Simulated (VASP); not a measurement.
# CaMnC4N4 (P-43m) in VASP: single point with PBE

Aim: the single point of CaMnC4N4 with PBE.

Program: VASP 6.6.1. These are calculated values, not measurements. Logs are shortened: lines on timing, memory, paths and dates and some standing lists are left out, and cuts for length are marked.

## Step 1: The cell of the first run

The structure is cubic, space group P-43m (No. 215). The conventional cell has a = 6.584 Å, b = 6.584 Å, c = 6.584 Å, α = 90.00°, β = 90.00°, γ = 90.00°. Within 3.3 Å of Ca (site symmetry -43m) lie 4 C at 2.50 Å. Mn (site symmetry -43m) has 4 N at 2.03 Å within 2.7 Å. C (site symmetry 3m) has 1 N at 1.17 Å within 1.6 Å. Within 1.6 Å of N (site symmetry 3m) lie 1 C at 1.17 Å.

## Step 2: Single point, PBE, collinear spin, ferromagnetic start

Contents of INCAR:

```
ALGO = Normal
EDIFF = 1E-7
ENCUT = 520
GGA = PE
ISIF = 2
ISMEAR = 0
ISPIN = 2
LASPH = T
LCHARG = F
LMAXMIX = 4
LORBIT = 11
LREAL = F
LWAVE = F
MAGMOM = 0 4.19 0 0 0 0 0 0 0 0
NBANDS = 44
NELM = 150
PREC = Accurate
SIGMA = 0.02
```

Contents of KPOINTS:

```
k-points
0
Gamma
  4 4 4
```

Contents of POSCAR:

```
CaMnC4N4
1.0
    6.5840677111      0.0000000000      0.0000000000
    0.0000000000      6.5840677111      0.0000000000
    0.0000000000      0.0000000000      6.5840677111
Ca Mn C N
1 1 4 4
Direct
    0.0000000000      0.0000000000      0.0000000000
    0.5000000000      0.5000000000      0.5000000000
    0.2194908350      0.2194908350      0.2194908350
    0.2194908350      0.7805091650      0.7805091650
    0.7805091650      0.2194908350      0.7805091650
    0.7805091650      0.7805091650      0.2194908350
    0.3220869740      0.3220869740      0.3220869740
    0.3220869740      0.6779130260      0.6779130260
    0.6779130260      0.3220869740      0.6779130260
    0.6779130260      0.6779130260      0.3220869740
```

Potentials or basis: VASP PAW PBE potentials, release 64 (Ca_sv, Mn_pv, C, N).

On the command line:

```console
$ cat potpaw_PBE.64/Ca_sv/POTCAR potpaw_PBE.64/Mn_pv/POTCAR potpaw_PBE.64/C/POTCAR potpaw_PBE.64/N/POTCAR > POTCAR
$ mpirun -np 1 vasp_std > vasp.out
```

OUTCAR:

```text
EDIFF = 1E-7
   ENCUT = 520
   GGA = PE
   ISIF = 2
   ISMEAR = 0
   ISPIN = 2
   LASPH = T
   LORBIT = 11
   LREAL = F
   NELM = 150
   PREC = Accurate

 ion  position               nearest neighbor table
   1  0.000  0.000  0.000-   3 2.50   4 2.50   5 2.50   6 2.50
   2  0.500  0.500  0.500-   7 2.03   8 2.03   9 2.03  10 2.03
   3  0.219  0.219  0.219-   7 1.17   1 2.50
   4  0.219  0.781  0.781-   8 1.17   1 2.50
   5  0.781  0.219  0.781-   9 1.17   1 2.50
   6  0.781  0.781  0.219-  10 1.17   1 2.50
   7  0.322  0.322  0.322-   3 1.17   2 2.03
   8  0.322  0.678  0.678-   4 1.17   2 2.03
   9  0.678  0.322  0.678-   5 1.17   2 2.03
  10  0.678  0.678  0.322-   6 1.17   2 2.03

  LATTYP: Found a simple cubic cell.
 ALAT       =     6.5840677111

  Lattice vectors:

 A1 = (   6.5840677111,   0.0000000000,   0.0000000000)
 A2 = (   0.0000000000,   6.5840677111,   0.0000000000)
 A3 = (   0.0000000000,   0.0000000000,   6.5840677111)

Analysis of symmetry for initial positions (statically):
=====================================================================
 Subroutine PRICEL returns:
 Original cell was already a primitive cell.

 Routine SETGRP: Setting up the symmetry group for a
 simple cubic supercell.

 Subroutine GETGRP returns: Found 24 space group operations
 (whereof 24 operations were pure point group operations)
 out of a pool of 48 trial point group operations.

The static configuration has the point symmetry T_d .

Analysis of symmetry for dynamics (positions and initial velocities):
=====================================================================
 Subroutine PRICEL returns:
 Original cell was already a primitive cell.

 Routine SETGRP: Setting up the symmetry group for a
 simple cubic supercell.

 Subroutine GETGRP returns: Found 24 space group operations
 (whereof 24 operations were pure point group operations)
 out of a pool of 48 trial point group operations.

The dynamic configuration has the point symmetry T_d .

Analysis of structural, dynamic, and magnetic symmetry:
=====================================================================
 Subroutine PRICEL returns:
 Original cell was already a primitive cell.

 Routine SETGRP: Setting up the symmetry group for a
 simple cubic supercell.

 Subroutine GETGRP returns: Found 24 space group operations
 (whereof 24 operations were pure point group operations)
 out of a pool of 48 trial point group operations.

The overall configuration has the point symmetry T_d .

[... 147 lines left out ...]

 E-fermi :  -2.3712     XC(G=0):  -5.9918

 val. band max:       -2.5842987131   @ k =   0.5000   0.5000   0.0000
 cond. band min:      -0.0800139228   @ k =   0.0000   0.0000   0.0000
 fundamental gap:      2.5042847903
 Fermi energy:        -2.3712410409

 spin component 1

 k-point     1 :       0.0000    0.0000    0.0000
  band No.  band energies     occupation
      1     -51.6607      1.00000
      2     -51.6607      1.00000
      3     -51.6607      1.00000
      4     -42.0013      1.00000
      5     -23.0230      1.00000
      6     -23.0230      1.00000
[... 429 lines left out ...]
     40       3.2660      0.00000
     41       4.1859      0.00000
 Fermi energy:        -2.3712410409

 spin component 2

 k-point     1 :       0.0000    0.0000    0.0000
  band No.  band energies     occupation
      1     -47.0325      1.00000
      2     -47.0325      1.00000
      3     -47.0325      1.00000
      4     -41.9992      1.00000
      5     -23.0205      1.00000
      6     -23.0205      1.00000
[... 429 lines left out ...]
     40       3.3613      0.00000
     41       4.5222      0.00000
 [bands above 41 left out]

------------------------ aborting loop because EDIFF is reached ----------------------------------------

  FORCE on cell =-STRESS in cart. coord.  units (eV):
  Direction    XX          YY          ZZ          XY          YZ          ZX
  --------------------------------------------------------------------------------------
  -------------------------------------------------------------------------------------
  Total        0.6080801      0.6080801      0.6080801      0.0000000      0.0000000      0.0000000
  in kB        3.4134103      3.4134103      3.4134103      0.0000000      0.0000000      0.0000000
  external PRESSURE =       3.4134103 kB  Pullay stress =       0.0000000 kB

 VOLUME and BASIS-vectors are now :
 -----------------------------------------------------------------------------
  energy-cutoff  :      520.00
  volume of cell :      285.42
      direct lattice vectors                 reciprocal lattice vectors
     6.584067711  0.000000000  0.000000000     0.151881792  0.000000000  0.000000000
     0.000000000  6.584067711  0.000000000     0.000000000  0.151881792  0.000000000
     0.000000000  0.000000000  6.584067711     0.000000000  0.000000000  0.151881792

 POSITION                                       TOTAL-FORCE (eV/Angst)
 -----------------------------------------------------------------------------------
      0.00000      0.00000      0.00000        -0.000000     -0.000000      0.000000
      3.29203      3.29203      3.29203        -0.000000     -0.000000      0.000000
      1.44514      1.44514      1.44514        -0.214608     -0.214608     -0.214608
      1.44514      5.13893      5.13893        -0.214608      0.214608      0.214608
      5.13893      1.44514      5.13893         0.214608     -0.214608      0.214608
      5.13893      5.13893      1.44514         0.214608      0.214608     -0.214608
      2.12064      2.12064      2.12064         0.210145      0.210145      0.210145
      2.12064      4.46343      4.46343         0.210145     -0.210145     -0.210145
      4.46343      2.12064      4.46343        -0.210145      0.210145     -0.210145
      4.46343      4.46343      2.12064        -0.210145     -0.210145      0.210145
 -----------------------------------------------------------------------------------
    total drift:                               -0.000000     -0.000000      0.000000

  FREE ENERGIE OF THE ION-ELECTRON SYSTEM (eV)
  ---------------------------------------------------
  free  energy   TOTEN  =       -80.3684952020 eV

  energy  without entropy=      -80.3684952020  energy(sigma->0) =      -80.36849520

 total charge

# of ion       s       p       d       tot
------------------------------------------
    1        2.039   5.859   0.195   8.093
    2        0.252   6.271   4.883  11.405
    3        0.975   1.593   0.000   2.568
    4        0.975   1.593   0.000   2.568
    5        0.975   1.593   0.000   2.568
    6        0.975   1.593   0.000   2.568
    7        1.306   2.598   0.000   3.904
    8        1.306   2.598   0.000   3.904
    9        1.306   2.598   0.000   3.904
   10        1.306   2.598   0.000   3.904
--------------------------------------------------
tot         11.418  28.891   5.078  45.386

 magnetization (x)

# of ion       s       p       d       tot
------------------------------------------
    1       -0.000   0.000   0.002   0.002
    2        0.023   0.072   4.201   4.295
    3        0.004   0.051   0.000   0.055
    4        0.004   0.051   0.000   0.055
    5        0.004   0.051   0.000   0.055
    6        0.004   0.051   0.000   0.055
    7        0.002  -0.014   0.000  -0.012
    8        0.002  -0.014   0.000  -0.012
    9        0.002  -0.014   0.000  -0.012
   10        0.002  -0.014   0.000  -0.012
--------------------------------------------------
tot          0.045   0.218   4.203   4.466
```

OSZICAR:

```text
N       E                     dE             d eps       ncg     rms          rms(c)
DAV:   1     0.452955463783E+03    0.45296E+03   -0.27300E+04  1920   0.115E+03
DAV:   2    -0.407808511877E+02   -0.49374E+03   -0.47790E+03  2340   0.295E+02
DAV:   3    -0.908961635962E+02   -0.50115E+02   -0.49245E+02  2464   0.945E+01
[... 11 lines left out ...]
DAV:  15    -0.803684692490E+02   -0.88677E-04   -0.69456E-04  2248   0.155E-01    0.419E-02
DAV:  16    -0.803684921328E+02   -0.22884E-04   -0.15078E-04  2128   0.589E-02    0.395E-02
DAV:  17    -0.803684943807E+02   -0.22479E-05   -0.18755E-05  2208   0.275E-02    0.185E-02
DAV:  18    -0.803684951560E+02   -0.77531E-06   -0.60616E-06  2256   0.156E-02    0.447E-03
DAV:  19    -0.803684952020E+02   -0.45956E-07   -0.86152E-07  2008   0.506E-03
   1 F= -.80368495E+02 E0= -.80368495E+02  d E =-.278701E-52  mag=     4.9999
```

stdout:

```text
POSCAR found type information on POSCAR CaMnC N
 POSCAR found :  4 types and      10 ions
 scaLAPACK will be used
 LDA part: xc-table for (Slater+PW92), standard interpolation
 POSCAR, INCAR and KPOINTS ok, starting setup
 FFT: planning ... GRIDC
 FFT: planning ... GRID_SOFT
 FFT: planning ... GRID
 WAVECAR not read
 entering main loop
```

It took 5.6 min on 1 thread of Intel Xeon Platinum 8375C at 2.90GHz (Ice Lake), shared host; peak memory 0.56 GiB.

Results:

- Free energy: -80.3685 eV
- Pressure: 0.3 GPa
- Largest force: 0.372 eV/Å
- Band gap on the k mesh: 2.50 eV (least direct gap 2.53 eV)
- Net moment: 5.00 μB per cell
- Site moments: Ca +0.00; Mn +4.29; C +0.06; N -0.01 μB
- Valence electrons inside the program's atomic spheres: Ca 8.09; Mn 11.40; C 2.57; N 3.90

Forces in eV/Å, atoms in the order of the input:
```
Ca   0.000  0.000  0.000
Mn   0.000  0.000  0.000
C   -0.215 -0.215 -0.215
C   -0.215  0.215  0.215
C    0.215 -0.215  0.215
C    0.215  0.215 -0.215
N    0.210  0.210  0.210
N    0.210 -0.210 -0.210
N   -0.210  0.210 -0.210
N   -0.210 -0.210  0.210
```

Levels at points of the mesh, in eV from the valence-band top:
Spin up:
```csv
k point,band 29,band 30,band 31,band 32,band 33,band 34,band 35,band 36
"(0.00, 0.00, 0.00)",-0.96,-0.03,-0.03,-0.03,4.05,4.05,4.10,4.10
"(0.50, 0.00, 0.00)",-0.91,-0.05,-0.01,-0.01,4.03,4.05,4.15,4.35
"(0.50, 0.50, 0.00)",-0.87,-0.07,0.00,0.00,3.96,4.26,4.28,4.28
"(0.50, 0.50, 0.50)",-0.90,-0.03,-0.03,-0.03,4.23,4.23,4.24,4.24
```
Spin down:
```tsv
k point	band 25	band 26	band 27	band 28	band 29	band 30
(0.00, 0.00, 0.00)	-2.24	-2.24	-2.24	2.50	2.50	3.02
(0.50, 0.00, 0.00)	-2.42	-2.24	-2.24	2.55	2.72	3.07
(0.50, 0.50, 0.00)	-2.38	-2.28	-2.28	2.60	2.71	3.01
(0.50, 0.50, 0.50)	-2.29	-2.29	-2.29	2.57	2.57	3.18
```

Caveat: a cell with one magnetic atom can't hold antiferromagnetic order, which such compounds often take. A k mesh can miss the band edges.
